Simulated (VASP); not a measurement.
The system is Mg16Si5Sn3.

```
CELL_PARAMETERS angstrom
12.96808 0.00000 0.00000
0.00000 12.96808 0.00000
0.00000 0.00000 12.96808
ATOMIC_POSITIONS crystal
Mg 0.37530 0.12510 0.12394
Mg 0.37628 0.12588 0.62220
Mg 0.37547 0.62427 0.12662
Mg 0.37441 0.62588 0.62633
Mg 0.87528 0.12338 0.12303
Mg 0.87543 0.12334 0.62435
Mg 0.87405 0.62542 0.12381
Mg 0.87339 0.62254 0.62457
Mg 0.12420 0.37054 0.12406
Mg 0.12490 0.37467 0.62496
Mg 0.12349 0.87544 0.12422
Mg 0.12518 0.87496 0.62482
Mg 0.62626 0.37548 0.12434
Mg 0.62587 0.37464 0.62382
Mg 0.62595 0.87684 0.12571
Mg 0.62451 0.87397 0.62513
Mg 0.12666 0.12726 0.37561
Mg 0.12466 0.12511 0.87521
Mg 0.12441 0.62475 0.37433
Mg 0.12558 0.62590 0.87334
Mg 0.62378 0.12534 0.37199
Mg 0.62550 0.12593 0.87395
Mg 0.62253 0.62569 0.37397
Mg 0.62478 0.62643 0.87565
Mg 0.12606 0.12459 0.12557
Mg 0.12683 0.12409 0.62477
Mg 0.12724 0.62545 0.12412
Mg 0.12406 0.62243 0.62386
Mg 0.62408 0.12560 0.12534
Mg 0.62448 0.12229 0.62406
Mg 0.62700 0.62602 0.12563
Mg 0.62520 0.62618 0.62587
Mg 0.37544 0.37615 0.37492
Mg 0.37460 0.37654 0.87317
Mg 0.37548 0.87577 0.37426
Mg 0.37600 0.87257 0.87809
Mg 0.87489 0.37267 0.37486
Mg 0.87352 0.37532 0.87406
Mg 0.87342 0.87655 0.37670
Mg 0.87565 0.87439 0.87707
Mg 0.37499 0.37426 0.12412
Mg 0.37610 0.37582 0.62527
Mg 0.37385 0.87572 0.12487
Mg 0.37476 0.87496 0.62428
Mg 0.87388 0.37603 0.12332
Mg 0.87302 0.37443 0.62458
Mg 0.87311 0.87279 0.12613
Mg 0.87259 0.87563 0.62557
Mg 0.37354 0.12656 0.37530
Mg 0.37714 0.12583 0.87722
Mg 0.37364 0.62242 0.37624
Mg 0.37504 0.62705 0.87628
Mg 0.87419 0.12707 0.37479
Mg 0.87404 0.12545 0.87666
Mg 0.87551 0.62733 0.37569
Mg 0.87315 0.62315 0.87632
Mg 0.12589 0.37418 0.37657
Mg 0.12795 0.37421 0.87424
Mg 0.12728 0.87495 0.37664
Mg 0.12555 0.87424 0.87736
Mg 0.62422 0.37504 0.37737
Mg 0.62710 0.37366 0.87126
Mg 0.62703 0.87810 0.37552
Mg 0.62487 0.87238 0.87612
Si 0.00018 0.99770 0.00149
Si 0.99859 0.49748 0.99704
Si 0.50085 0.00089 0.49859
Si 0.49832 0.49918 0.00138
Si 0.49838 0.49816 0.49962
Si 0.25149 0.75080 0.00080
Si 0.74727 0.25000 0.00076
Si 0.75057 0.25046 0.49892
Si 0.74845 0.75164 0.00028
Si 0.24933 0.00291 0.25362
Si 0.24888 0.00058 0.74900
Si 0.25010 0.49834 0.25131
Si 0.75203 0.00014 0.25272
Si 0.74751 0.00034 0.74753
Si 0.75050 0.50434 0.24882
Si 0.74917 0.49990 0.74994
Si 0.99948 0.74787 0.24671
Si 0.99873 0.75356 0.74928
Si 0.50267 0.24954 0.25130
Si 0.50015 0.74740 0.75116
Sn 0.99757 0.00122 0.49935
Sn 0.00198 0.50045 0.49900
Sn 0.49744 0.00136 0.99857
Sn 0.24883 0.25034 0.99794
Sn 0.24973 0.24983 0.50136
Sn 0.25196 0.74982 0.49964
Sn 0.74735 0.75050 0.50136
Sn 0.25128 0.50387 0.74772
Sn 0.99984 0.24959 0.24903
Sn 0.00120 0.25202 0.75075
Sn 0.49957 0.24942 0.75087
Sn 0.49978 0.74916 0.25135
```

* Program: VASP 6.6.1
* Task: relaxation of volume and atoms at fixed shape
* Functional: PBEsol
* Potentials or basis: VASP PAW PBE potentials, release 64 (Mg, Si, Sn_d)
* Cutoff: 600 eV
* k mesh: 1 × 1 × 1, shifted
* Occupations: fermi-dirac, width 0.05 eV
* Spin: no spin polarisation

At the start: pressure 0.2 GPa; volume 22.72 Å³/atom.

**Question.** How do energy, volume and symmetry change on relaxing?

**Answer.** Over 12 steps the energy falls by 20.6 meV/atom and the volume is 22.69 Å³/atom (-0.1 %); space group P1 (No. 1, to 0.1 Å) before and after.

Step by step:
| step | energy change (eV) | largest force (eV/Å) | pressure (GPa) | volume (Å³) |
| --- | --- | --- | --- | --- |
| 1 | 0.0000 | 0.8829 | 0.21 | 2180.86 |
| 2 | -0.9088 | 0.5964 | -0.14 | 2190.42 |
| 3 | -1.6187 | 0.3925 | -0.66 | 2208.44 |
| 4 | -1.8334 | 0.2478 | 0.22 | 2169.50 |
| 5 | -1.8410 | 0.2304 | 0.43 | 2160.79 |
| 6 | -1.9406 | 0.1040 | 0.18 | 2171.11 |
| 7 | -1.9578 | 0.1139 | 0.03 | 2177.77 |
| 8 | -1.9712 | 0.0537 | -0.04 | 2180.71 |
| 9 | -1.9746 | 0.0336 | -0.10 | 2183.10 |
| 10 | -1.9782 | 0.0336 | 0.07 | 2175.83 |
| 11 | -1.9783 | 0.0327 | 0.04 | 2176.87 |
| 12 | -1.9807 | 0.0218 | 0.02 | 2177.78 |

Final structure:
```cif
data_structure
_symmetry_space_group_name_H-M 'P 1'
_symmetry_Int_Tables_number 1
_cell_length_a 12.9620
_cell_length_b 12.9620
_cell_length_c 12.9620
_cell_angle_alpha 90.000
_cell_angle_beta 90.000
_cell_angle_gamma 90.000
_cell_volume 2177.78
loop_
_atom_site_label
_atom_site_type_symbol
_atom_site_fract_x
_atom_site_fract_y
_atom_site_fract_z
_atom_site_occupancy
Mg1 Mg 0.37580 0.12545 0.13332 1
Mg2 Mg 0.37741 0.11721 0.62397 1
Mg3 Mg 0.37110 0.62223 0.12124 1
Mg4 Mg 0.38433 0.62700 0.62443 1
Mg5 Mg 0.87132 0.12155 0.12062 1
Mg6 Mg 0.86529 0.12445 0.62472 1
Mg7 Mg 0.87570 0.62562 0.12212 1
Mg8 Mg 0.87381 0.62631 0.63553 1
Mg9 Mg 0.12321 0.38399 0.12416 1
Mg10 Mg 0.12523 0.37521 0.62493 1
Mg11 Mg 0.12365 0.87284 0.12283 1
Mg12 Mg 0.12370 0.87379 0.63474 1
Mg13 Mg 0.62576 0.37526 0.12548 1
Mg14 Mg 0.62754 0.37772 0.61942 1
Mg15 Mg 0.63396 0.87384 0.12439 1
Mg16 Mg 0.62101 0.87868 0.62936 1
Mg17 Mg 0.12898 0.12103 0.36995 1
Mg18 Mg 0.12370 0.11476 0.87677 1
Mg19 Mg 0.12527 0.62625 0.36485 1
Mg20 Mg 0.11927 0.63148 0.88041 1
Mg21 Mg 0.62388 0.12780 0.37535 1
Mg22 Mg 0.63320 0.12566 0.87511 1
Mg23 Mg 0.62453 0.61620 0.37479 1
Mg24 Mg 0.62599 0.62533 0.87593 1
Mg25 Mg 0.12372 0.11566 0.12469 1
Mg26 Mg 0.12983 0.11977 0.62915 1
Mg27 Mg 0.12404 0.62653 0.12234 1
Mg28 Mg 0.11879 0.63196 0.63051 1
Mg29 Mg 0.62879 0.13078 0.12857 1
Mg30 Mg 0.62773 0.12195 0.61994 1
Mg31 Mg 0.62950 0.62166 0.12094 1
Mg32 Mg 0.62175 0.62117 0.62960 1
Mg33 Mg 0.38140 0.37737 0.37114 1
Mg34 Mg 0.38141 0.37972 0.87997 1
Mg35 Mg 0.37538 0.88319 0.37509 1
Mg36 Mg 0.37055 0.86981 0.87258 1
Mg37 Mg 0.86475 0.37412 0.37320 1
Mg38 Mg 0.87031 0.37949 0.88005 1
Mg39 Mg 0.87505 0.87473 0.36604 1
Mg40 Mg 0.87559 0.87324 0.87678 1
Mg41 Mg 0.38023 0.37846 0.12874 1
Mg42 Mg 0.38153 0.38007 0.62000 1
Mg43 Mg 0.36551 0.87376 0.12467 1
Mg44 Mg 0.37905 0.87727 0.62863 1
Mg45 Mg 0.87048 0.37935 0.12069 1
Mg46 Mg 0.86518 0.37413 0.62448 1
Mg47 Mg 0.87658 0.87326 0.12245 1
Mg48 Mg 0.87459 0.87444 0.63544 1
Mg49 Mg 0.38087 0.12282 0.37198 1
Mg50 Mg 0.37153 0.12062 0.87025 1
Mg51 Mg 0.37571 0.61700 0.37495 1
Mg52 Mg 0.37957 0.63046 0.88056 1
Mg53 Mg 0.86625 0.12616 0.37488 1
Mg54 Mg 0.87099 0.11989 0.87985 1
Mg55 Mg 0.87357 0.62589 0.36436 1
Mg56 Mg 0.87482 0.62660 0.87696 1
Mg57 Mg 0.12959 0.37834 0.36906 1
Mg58 Mg 0.11935 0.38122 0.88063 1
Mg59 Mg 0.12484 0.87475 0.36578 1
Mg60 Mg 0.12339 0.87241 0.87717 1
Mg61 Mg 0.62410 0.37377 0.37461 1
Mg62 Mg 0.62905 0.37842 0.87958 1
Mg63 Mg 0.62439 0.88374 0.37536 1
Mg64 Mg 0.62983 0.87007 0.87192 1
Si1 Si 0.99843 0.99582 0.00019 1
Si2 Si 0.99700 0.50396 0.00081 1
Si3 Si 0.50137 0.00114 0.49990 1
Si4 Si 0.50285 0.50172 0.00178 1
Si5 Si 0.50281 0.49926 0.49847 1
Si6 Si 0.24757 0.74976 0.00023 1
Si7 Si 0.75004 0.25127 0.00123 1
Si8 Si 0.74593 0.25006 0.49851 1
Si9 Si 0.75212 0.74874 0.99904 1
Si10 Si 0.25009 0.99899 0.24861 1
Si11 Si 0.25004 0.99528 0.75162 1
Si12 Si 0.25155 0.50104 0.24686 1
Si13 Si 0.74994 0.00142 0.24837 1
Si14 Si 0.74945 0.99872 0.75173 1
Si15 Si 0.74856 0.49928 0.24700 1
Si16 Si 0.74848 0.50078 0.75263 1
Si17 Si 0.99982 0.74977 0.24428 1
Si18 Si 0.99786 0.75146 0.75587 1
Si19 Si 0.50262 0.25141 0.25062 1
Si20 Si 0.50158 0.75006 0.75189 1
Sn1 Sn 0.99852 0.99845 0.50009 1
Sn2 Sn 0.99683 0.50175 0.49816 1
Sn3 Sn 0.50126 0.99855 0.00043 1
Sn4 Sn 0.24968 0.24993 0.00193 1
Sn5 Sn 0.25355 0.24913 0.49815 1
Sn6 Sn 0.25043 0.75113 0.49962 1
Sn7 Sn 0.74878 0.75014 0.50093 1
Sn8 Sn 0.25139 0.50461 0.75254 1
Sn9 Sn 0.99757 0.25010 0.24718 1
Sn10 Sn 0.99653 0.24846 0.75251 1
Sn11 Sn 0.50343 0.25014 0.74901 1
Sn12 Sn 0.50011 0.74941 0.24902 1
```

Caveat: the PAW data sets were made with another functional, which shifts forces and pressure a little.

Run time: the PBEsol cell relaxation behind this (96 atoms in its input) took 45 min of wall time on one NVIDIA H100 GPU, with one MPI rank of AMD EPYC 7R13 (Zen 3). Launch command: `mpirun -np 1 vasp_std > vasp.out`. The host and GPU were shared, so the time is rough.
